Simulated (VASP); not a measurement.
# BaTiO3 (P4mm) in VASP: settings compared

Aim: see how the results for BaTiO3 move with the level of theory and the settings. Levels: HSE06, PBE. Tasks: single point.

All numbers are computed with VASP 6.6.1; they aren't measurements. Logs are shortened: lines on timing, memory, paths and dates and some standing lists are left out, and cuts for length are marked.

## Step 1: The cell of the first run

The structure is tetragonal, space group P4mm (No. 99). The conventional cell has a = 3.813 Å, b = 3.813 Å, c = 3.948 Å, α = 90.00°, β = 90.00°, γ = 90.00°. Ba (site symmetry 4mm) has 12 O at 2.70 to 2.77 Å and 8 Ti at 3.32 to 3.36 Å within 3.6 Å. Ti (site symmetry 4mm) has 6 O at 1.90 to 2.05 Å within 2.5 Å. O (site symmetry 2mm) has 2 Ti at 1.91 Å within 2.5 Å. Within 2.5 Å of O (site symmetry 4mm) lie 2 Ti at 1.90 to 2.05 Å.

## Step 2: Single point, HSE06 (strain -4.0%)

File POSCAR:

```
BaTiO3
1.0
    3.8131590514      0.0000000000      0.0000000000
    0.0000000000      3.8131590514      0.0000000000
    0.0000000000      0.0000000000      3.9484664854
Ba Ti O
1 1 3
Direct
    0.5000000000      0.5000000000      0.5756947647
    0.0000000000      0.0000000000      0.0851953261
    0.0000000000      0.5000000000      0.0669884550
    0.5000000000      0.0000000000      0.0669884550
    0.0000000000      0.0000000000      0.5651299892
```

File INCAR.step1:

```
SYSTEM = BaTiO3
PREC = Accurate ; ENCUT = 520
EDIFF = 1E-5 ; ISMEAR = 0
SIGMA = 0.01 ; LREAL = .FALSE.
LASPH = .TRUE. ; NELM = 60
ALGO = Normal ; ISIF = 2
LWAVE = .TRUE. ; LCHARG = .FALSE.
NBANDS = 28 ; GGA = PE
KPAR = 4
```

File INCAR.step2:

```
SYSTEM = BaTiO3
PREC = Accurate ; ENCUT = 520
EDIFF = 1E-6 ; ISMEAR = 0
SIGMA = 0.01 ; LREAL = .FALSE.
LASPH = .TRUE. ; NELM = 60
ALGO = Normal ; ISIF = 2
LWAVE = .FALSE. ; LCHARG = .FALSE.
GGA = PE ; LHFCALC = .TRUE.
HFSCREEN = 0.2079 ; PRECFOCK = Fast
NBANDS = 28 ; ISTART = 1
KPAR = 4
```

File KPOINTS:

```
Automatic mesh
0
G
  4 4 4
  0 0 0
```

Potentials or basis: VASP PAW PBE potentials, release 64 (Ba_sv, Ti_sv, O).

Started as:

```sh
$ cat potpaw_PBE.64/Ba_sv/POTCAR potpaw_PBE.64/Ti_sv/POTCAR potpaw_PBE.64/O/POTCAR > POTCAR
$ cp INCAR.step1 INCAR
$ mpirun -np 4 vasp_std > vasp.out
$ cp INCAR.step2 INCAR
$ mpirun -np 4 vasp_std > vasp.out
```

OUTCAR:

```text
SYSTEM = BaTiO3
   PREC = Accurate
   ENCUT = 520
   EDIFF = 1E-6
   ISMEAR = 0
   LREAL = .FALSE.
   LASPH = .TRUE.
   NELM = 60
   ISIF = 2
   GGA = PE
   LHFCALC = .TRUE.
   HFSCREEN = 0.2079
   PRECFOCK = Fast
   ISTART = 1

 ion  position               nearest neighbor table
   1  0.500  0.500  0.576-   5 2.70   5 2.70   5 2.70   5 2.70   4 2.72   3 2.72   3 2.72   4 2.72
                             3 2.77   4 2.77   3 2.77   4 2.77   2 3.32   2 3.32   2 3.32   2 3.32
   2  0.000  0.000  0.085-   5 1.90   4 1.91   3 1.91   3 1.91   4 1.91   5 2.05   1 3.32   1 3.32
                             1 3.32   1 3.32   1 3.36   1 3.36   1 3.36   1 3.36
   3  0.000  0.500  0.067-   2 1.91   2 1.91   1 2.72   1 2.72   1 2.77   1 2.77
   4  0.500  0.000  0.067-   2 1.91   2 1.91   1 2.72   1 2.72   1 2.77   1 2.77
   5  0.000  0.000  0.565-   2 1.90   2 2.05   1 2.70   1 2.70   1 2.70   1 2.70

  LATTYP: Found a simple tetragonal cell.
 ALAT       =     3.8131590514
 C/A-ratio  =     1.0354843405

  Lattice vectors:

 A1 = (   3.8131590514,   0.0000000000,   0.0000000000)
 A2 = (   0.0000000000,   3.8131590514,   0.0000000000)
 A3 = (   0.0000000000,   0.0000000000,   3.9484664854)

Analysis of symmetry for initial positions (statically):
=====================================================================
 Subroutine PRICEL returns:
 Original cell was already a primitive cell.

 Routine SETGRP: Setting up the symmetry group for a
 simple tetragonal supercell.

 Subroutine GETGRP returns: Found  8 space group operations
 (whereof  8 operations were pure point group operations)
 out of a pool of 16 trial point group operations.

The static configuration has the point symmetry C_4v.

Analysis of symmetry for dynamics (positions and initial velocities):
=====================================================================
 Subroutine PRICEL returns:
 Original cell was already a primitive cell.

 Routine SETGRP: Setting up the symmetry group for a
 simple tetragonal supercell.

 Subroutine GETGRP returns: Found  8 space group operations
 (whereof  8 operations were pure point group operations)
 out of a pool of 16 trial point group operations.

The dynamic configuration has the point symmetry C_4v.

 Subroutine INISYM returns: Found  8 space group operations
 (whereof  8 operations are pure point group operations),
 and found     1 'primitive' translations

----------------------------------------------------------------------------------------

                                     Primitive cell

  volume of cell :      57.4114

  direct lattice vectors                    reciprocal lattice vectors
     3.813159051  0.000000000  0.000000000     0.262249748  0.000000000  0.000000000
     0.000000000  3.813159051  0.000000000     0.000000000  0.262249748  0.000000000
     0.000000000  0.000000000  3.948466485     0.000000000  0.000000000  0.253262882

  length of vectors
     3.813159051  3.813159051  3.948466485     0.262249748  0.262249748  0.253262882

  position of ions in fractional coordinates (direct lattice)
     0.500000000  0.500000000  0.575694765
     0.000000000  0.000000000  0.085195326
     0.000000000  0.500000000  0.066988455
     0.500000000  0.000000000  0.066988455
     0.000000000  0.000000000  0.565129989

  ion indices of the primitive-cell ions
   primitive index   ion index
                 1           1
                 2           2
                 3           3
                 4           4
                 5           5

----------------------------------------------------------------------------------------

 KPOINTS: Automatic mesh

Automatic generation of k-mesh.
 Grid dimensions read from file:
 generate k-points for:    4    4    4

 Generating k-lattice:

  Cartesian coordinates                     Fractional coordinates (reciprocal lattice)
     0.065562437  0.000000000  0.000000000     0.250000000  0.000000000  0.000000000
     0.000000000  0.065562437  0.000000000     0.000000000  0.250000000  0.000000000
[... 44 lines left out ...]
   IVDW    =     0    specifies the selected vdW correction
   LEPSILON=     F    determine dielectric tensor
   LRPA    =     F    only Hartree local field effects (RPA)
 non-spin polarized calculation
 Gauss-broadening in eV      SIGMA  =   0.01
  energy-cutoff  :      520.00
  volume of cell :       57.41
 maximum number of plane-waves:      1558
  NGX = 16; NGY = 16; NGZ = 16

 number of electron      39.9999995 magnetization

 Free energy of the ion-electron system (eV)
  ---------------------------------------------------
  ext. energy  EPLUGINS =         0.00000000
  ---------------------------------------------------
  free energy    TOTEN  =       -47.92800658 eV

  energy without entropy =      -47.92800658  energy(sigma->0) =      -47.92800658

 E-fermi :   3.9367     XC(G=0):  -9.7193

 val. band max:        3.7479817076   @ k =   0.5000   0.5000   0.5000
 cond. band min:       7.1653303756   @ k =   0.0000   0.0000   0.0000
 fundamental gap:      3.4173486680
 Fermi energy:         3.9366602532

 k-point     1 :       0.0000    0.0000    0.0000
  band No.  band energies     occupation
      1     -56.7566      2.00000
      2     -31.3982      2.00000
      3     -31.3982      2.00000
      4     -31.3732      2.00000
      5     -22.2842      2.00000
      6     -15.0966      2.00000
[... 20 lines left out ...]
     27      10.6365      0.00000
     28      14.0826      0.00000

 k-point     2 :       0.2500    0.0000    0.0000
  band No.  band energies     occupation
      1     -56.7555      2.00000
      2     -31.4531      2.00000
      3     -31.3949      2.00000
      4     -31.3699      2.00000
      5     -22.1468      2.00000
      6     -15.2434      2.00000
[... 20 lines left out ...]
     27      11.9636      0.00000
     28      14.2933      0.00000

 k-point     3 :       0.5000    0.0000    0.0000
  band No.  band energies     occupation
      1     -56.7543      2.00000
      2     -31.5073      2.00000
      3     -31.3916      2.00000
      4     -31.3666      2.00000
      5     -22.0002      2.00000
      6     -15.5521      2.00000
[... 430 lines left out ...]
      3     -31.4401      2.00000
      4     -31.4312      2.00000
      5     -21.8144      2.00000
      6     -14.4968      2.00000
[... 20 lines left out ...]
     27      14.1819      0.00000
     28      14.6955      0.00000

 k-point    18 :       0.5000    0.5000    0.5000
  band No.  band energies     occupation
      1     -56.7508      2.00000
      2     -31.4922      2.00000
      3     -31.4922      2.00000
      4     -31.4273      2.00000
      5     -21.7454      2.00000
      6     -14.0063      2.00000
[... 20 lines left out ...]
     27      14.3487      0.00000
     28      14.8773      0.00000

------------------------ aborting loop because EDIFF is reached ----------------------------------------

  FORCE on cell =-STRESS in cart. coord.  units (eV):
  Direction    XX          YY          ZZ          XY          YZ          ZX
  --------------------------------------------------------------------------------------
  -------------------------------------------------------------------------------------
  Total        9.7614635      9.7614635      6.3611229      0.0000000     -0.0000000      0.0000000
  in kB      272.4126189    272.4126189    177.5195012      0.0000000     -0.0000000      0.0000000
  external PRESSURE =     240.7815797 kB  Pullay stress =       0.0000000 kB

 VOLUME and BASIS-vectors are now :
 -----------------------------------------------------------------------------
  energy-cutoff  :      520.00
  volume of cell :       57.41
      direct lattice vectors                 reciprocal lattice vectors
     3.813159051  0.000000000  0.000000000     0.262249748  0.000000000  0.000000000
     0.000000000  3.813159051  0.000000000     0.000000000  0.262249748  0.000000000
     0.000000000  0.000000000  3.948466485     0.000000000  0.000000000  0.253262882

 POSITION                                       TOTAL-FORCE (eV/Angst)
 -----------------------------------------------------------------------------------
      1.90658      1.90658      2.27311         0.000000     -0.000000     -0.001635
      0.00000      0.00000      0.33639        -0.000000      0.000000      0.096544
      0.00000      1.90658      0.26450         0.000000     -0.000000      0.002169
      1.90658      0.00000      0.26450        -0.000000     -0.000000      0.002169
      0.00000      0.00000      2.23140        -0.000000     -0.000000     -0.099248
 -----------------------------------------------------------------------------------
    total drift:                               -0.000000     -0.000003     -0.002471

  FREE ENERGIE OF THE ION-ELECTRON SYSTEM (eV)
  ---------------------------------------------------
  free  energy   TOTEN  =       -47.9280065756 eV

  energy  without entropy=      -47.9280065756  energy(sigma->0) =      -47.92800658
```

It took 7.7 min on 4 MPI ranks of AMD EPYC 7R13 (Zen 3), shared host; peak memory 0.28 GiB.

Results:

```
Free energy            : -47.9280 eV
Pressure               : 24.1 GPa
Largest force          : 0.099 eV/Å
Band gap on the k mesh : 3.42 eV (least direct gap 3.54 eV)
```

Forces on the atoms (eV/Å):
```
Ba   0.000  0.000 -0.002
Ti   0.000  0.000  0.097
O    0.000  0.000  0.002
O    0.000  0.000  0.002
O    0.000  0.000 -0.099
```

Caveat: the cell differs from its parent crystal (strain -4.0%); the stress differs along the axes, from 18 to 27 GPa; the PAW data sets were made with another functional, which shifts forces and pressure a little; spin-orbit coupling is left out, which moves the levels of the heavy elements. A k mesh can miss the band edges.

## Step 3: Single point, PBE (strain -2.0%)

File INCAR:

```
PREC = Accurate
ENCUT = 1340
EDIFF = 1E-6
ISMEAR = -1
SIGMA = 0.02
LREAL = F
LASPH = T
NELM = 120
ALGO = Normal
ISIF = 2
LWAVE = F
LCHARG = F
GGA = PE
NBANDS = 28
GGA_COMPAT = F
```

File KPOINTS:

```
regular mesh
0
Gamma
  6 6 6
```

File POSCAR:

```
BaTiO3
1.0
    3.8925998650      0.0000000000      0.0000000000
    0.0000000000      3.8925998650      0.0000000000
    0.0000000000      0.0000000000      4.0307262038
Ba Ti O
1 1 3
Direct
    0.5000000000      0.5000000000      0.5802032617
    0.0000000000      0.0000000000      0.0957206811
    0.0000000000      0.5000000000      0.0642725252
    0.5000000000      0.0000000000      0.0642725252
    0.0000000000      0.0000000000      0.5555279967
```

Potentials or basis: VASP PAW PBE potentials, release 64 (Ba_sv, Ti_sv, O_h).

Started as:

```sh
$ cat potpaw_PBE.64/Ba_sv/POTCAR potpaw_PBE.64/Ti_sv/POTCAR potpaw_PBE.64/O_h/POTCAR > POTCAR
$ mpirun -np 1 vasp_std > vasp.out
```

Run time: 12 min. Hardware: 1 thread of AMD EPYC, shared host; peak memory 0.49 GiB.

The run converged. Its results:

```
Free energy            : -39.8103 eV
Pressure               : 15.3 GPa
Largest force          : 0.113 eV/Å
Band gap on the k mesh : 1.89 eV (least direct gap 2.26 eV)
```

Forces on the atoms (eV/Å):
```
Ba   0.000  0.000 -0.022
Ti   0.000  0.000 -0.045
O    0.000  0.000 -0.023
O    0.000  0.000 -0.023
O    0.000  0.000  0.113
```

Stress tensor (GPa, compression positive):
```
16.75  0.00  0.00
 0.00 16.75  0.00
 0.00  0.00 12.33
```

Levels at points of the mesh, in eV from the valence-band top:
```csv
k point,band 18,band 19,band 20,band 21,band 22,band 23
"(0.00, 0.00, 0.00)",-0.46,-0.37,-0.37,1.89,2.19,2.19
"(0.50, 0.00, 0.00)",-1.86,-1.16,-0.99,2.34,3.81,3.85
"(0.50, 0.50, 0.00)",-0.91,-0.91,-0.08,3.88,3.88,4.30
"(0.00, 0.00, 0.50)",-1.95,-0.72,-0.72,2.05,3.67,3.67
"(0.50, 0.00, 0.50)",-1.04,-1.00,-0.34,3.69,3.84,4.13
"(0.50, 0.50, 0.50)",-0.23,-0.23,0.00,4.42,4.42,4.55
```

Caveat: the cell differs from its parent crystal (strain -2.0%); the cell stands under pressure; spin-orbit coupling is left out, which moves the levels of the heavy elements. A k mesh can miss the band edges.

## Step 4: Single point, PBE (strain -3.0%)

File INCAR:

```
PREC = Accurate
ENCUT = 1340
EDIFF = 1E-6
ISMEAR = -1
SIGMA = 0.02
LREAL = False
LASPH = True
NELM = 120
ALGO = Normal
ISIF = 2
LWAVE = False
LCHARG = False
GGA = PE
NBANDS = 28
GGA_COMPAT = False
```

KPOINTS is that of step 3.

File POSCAR:

```
BaTiO3
1.0
    3.8528794582      0.0000000000      0.0000000000
    0.0000000000      3.8528794582      0.0000000000
    0.0000000000      0.0000000000      3.9895963446
Ba Ti O
1 1 3
Direct
    0.5000000000      0.5000000000      0.5779587516
    0.0000000000      0.0000000000      0.0910127415
    0.0000000000      0.5000000000      0.0653441490
    0.5000000000      0.0000000000      0.0653441490
    0.0000000000      0.0000000000      0.5603371988
```

Started as:

```sh
$ cat potpaw_PBE.64/Ba_sv/POTCAR potpaw_PBE.64/Ti_sv/POTCAR potpaw_PBE.64/O_h/POTCAR > POTCAR
$ mpirun -np 1 vasp_std > vasp.out
```

Run time: 3.7 min. Hardware: 1 thread of Intel Xeon Platinum 8259CL at 2.50GHz (Skylake/Cascade Lake), shared host; peak memory 0.5 GiB.

Results (log left out):

```
Free energy            : -39.5968 eV
Pressure               : 21.8 GPa
Largest force          : 0.082 eV/Å
Band gap on the k mesh : 1.93 eV (least direct gap 2.20 eV)
```

Forces on the atoms (eV/Å):
```
Ba   0.000  0.000 -0.020
Ti   0.000  0.000 -0.020
O    0.000  0.000 -0.021
O    0.000  0.000 -0.021
O    0.000  0.000  0.082
```

Stress tensor (GPa, compression positive):
```
24.10  0.00  0.00
 0.00 24.10  0.00
 0.00  0.00 17.27
```

Levels at points of the mesh, in eV from the valence-band top:
| k point | band 17 | band 18 | band 19 | band 20 | band 21 | band 22 | band 23 | band 24 |
| --- | --- | --- | --- | --- | --- | --- | --- | --- |
| (0.00, 0.00, 0.00) | -1.37 | -0.33 | -0.27 | -0.27 | 1.93 | 2.11 | 2.11 | 4.47 |
| (0.50, 0.00, 0.00) | -2.11 | -1.93 | -1.03 | -0.90 | 2.29 | 3.96 | 3.99 | 4.50 |
| (0.50, 0.50, 0.00) | -1.79 | -0.80 | -0.80 | -0.08 | 4.01 | 4.01 | 4.46 | 5.12 |
| (0.00, 0.00, 0.50) | -1.87 | -1.87 | -0.71 | -0.71 | 2.09 | 3.75 | 3.75 | 4.64 |
| (0.50, 0.00, 0.50) | -1.72 | -1.01 | -0.98 | -0.30 | 3.77 | 3.99 | 4.28 | 5.58 |
| (0.50, 0.50, 0.50) | -2.36 | -0.18 | -0.18 | 0.00 | 4.59 | 4.59 | 4.75 | 6.94 |

Caveat: the cell differs from its parent crystal (strain -3.0%); the stress differs along the axes, from 17 to 24 GPa; spin-orbit coupling is left out, which moves the levels of the heavy elements. A k mesh can miss the band edges.

## Step 5: Single point, HSE06 (strain -3.0%)

POSCAR is that of step 4.

File INCAR.step1:

```
PREC = Accurate ; ENCUT = 520
EDIFF = 1E-5 ; ISMEAR = 0
SIGMA = 0.01 ; LREAL = False
LASPH = True ; NELM = 100
ALGO = Normal ; ISIF = 2
LWAVE = True ; NBANDS = 28
GGA = PE ; KPAR = 4
```

File INCAR.step2:

```
PREC = Accurate ; ENCUT = 520
EDIFF = 1E-7 ; ISMEAR = 0
SIGMA = 0.01 ; LREAL = False
LASPH = True ; NELM = 100
ALGO = Normal ; ISIF = 2
LWAVE = False ; LCHARG = True
GGA = PE ; LHFCALC = True
HFSCREEN = 0.2079 ; PRECFOCK = Fast
LVHAR = True ; NBANDS = 28
ISTART = 1 ; KPAR = 4
```

File KPOINTS:

```
regular mesh
0
Gamma
  4 4 4
```

Potentials or basis: VASP PAW PBE potentials, release 64 (Ba_sv, Ti_sv, O).

Started as:

```sh
$ cat potpaw_PBE.64/Ba_sv/POTCAR potpaw_PBE.64/Ti_sv/POTCAR potpaw_PBE.64/O/POTCAR > POTCAR
$ cp INCAR.step1 INCAR
$ mpirun -np 4 vasp_std > vasp.out
$ cp INCAR.step2 INCAR
$ mpirun -np 4 vasp_std > vasp.out
```

Run time: 18 min. Hardware: 4 MPI ranks of Oxide Virtual Turin-like, shared host; peak memory 0.27 GiB.

Results (log left out):

```
Free energy            : -48.1627 eV
Pressure               : 16.4 GPa
Largest force          : 0.141 eV/Å
Band gap on the k mesh : 3.37 eV (least direct gap 3.62 eV)
```

Forces on the atoms (eV/Å):
```
Ba   0.000  0.000 -0.005
Ti   0.000  0.000  0.134
O    0.000  0.000  0.006
O    0.000  0.000  0.006
O    0.000  0.000 -0.141
```

Stress tensor (GPa, compression positive):
```
18.66  0.00  0.00
 0.00 18.66  0.00
 0.00  0.00 11.77
```

Levels at points of the mesh, in eV from the valence-band top:
```tsv
k point	band 17	band 18	band 19	band 20	band 21	band 22	band 23	band 24
(0.00, 0.00, 0.00)	-1.46	-0.30	-0.25	-0.25	3.37	3.55	3.55	5.93
(0.50, 0.00, 0.00)	-2.22	-2.03	-1.11	-0.95	3.76	5.62	5.66	5.95
(0.50, 0.50, 0.00)	-1.99	-0.82	-0.82	-0.08	5.69	5.69	6.24	6.64
(0.00, 0.00, 0.50)	-1.95	-1.95	-0.78	-0.78	3.56	5.39	5.39	6.10
(0.50, 0.00, 0.50)	-1.94	-1.04	-1.03	-0.30	5.41	5.66	6.03	7.13
(0.50, 0.50, 0.50)	-2.44	-0.17	-0.17	0.00	6.37	6.37	6.54	8.57
```

Caveat: the cell differs from its parent crystal (strain -3.0%); the stress differs along the axes, from 12 to 19 GPa; the PAW data sets were made with another functional, which shifts forces and pressure a little; spin-orbit coupling is left out, which moves the levels of the heavy elements.

## Step 6: Summary

| level | potentials or basis | cell | k mesh | cutoff (eV) | smearing | grid for exact exchange (PRECFOCK) | share of exact exchange | screening parameter | gap on the mesh (eV) | pressure (GPa) | largest force (eV/Å) |
| --- | --- | --- | --- | --- | --- | --- | --- | --- | --- | --- | --- |
| HSE06 | VASP PAW PBE potentials, release 64 (Ba_sv, Ti_sv, O) | a = 3.813, b = 3.813, c = 3.948 Å, 5 atoms, strain -4.0% | 4 × 4 × 4 | 520 | gaussian 0.01 eV | Fast | 0.25 | 0.2079 1/Å | 3.42 | 24.1 | 0.10 |
| PBE | VASP PAW PBE potentials, release 64 (Ba_sv, Ti_sv, O_h) | a = 3.893, b = 3.893, c = 4.031 Å, 5 atoms, strain -2.0% | 6 × 6 × 6 | 1340 | fermi-dirac 0.02 eV | - | - | - | 1.89 | 15.3 | 0.11 |
| PBE | VASP PAW PBE potentials, release 64 (Ba_sv, Ti_sv, O_h) | a = 3.853, b = 3.853, c = 3.990 Å, 5 atoms, strain -3.0% | 6 × 6 × 6 | 1340 | fermi-dirac 0.02 eV | - | - | - | 1.93 | 21.8 | 0.08 |
| HSE06 | VASP PAW PBE potentials, release 64 (Ba_sv, Ti_sv, O) | a = 3.853, b = 3.853, c = 3.990 Å, 5 atoms, strain -3.0% | 4 × 4 × 4 | 520 | gaussian 0.01 eV | Fast | 0.25 | 0.2079 1/Å | 3.37 | 16.4 | 0.14 |

Alike in all rows: task single point; no spin polarisation.

Caveats: spin-orbit coupling is left out, which moves the levels of the heavy elements; the PAW data sets were made with another functional, which shifts forces and pressure a little (at least some runs); the stress differs along the axes, from 18 to 27 GPa (at least some runs); the cell stands under pressure (at least some runs); the stress differs along the axes, from 17 to 24 GPa (at least some runs); the stress differs along the axes, from 12 to 19 GPa (at least some runs).

Total energies depend on the potentials used, so only differences within one code and one set of settings carry meaning.
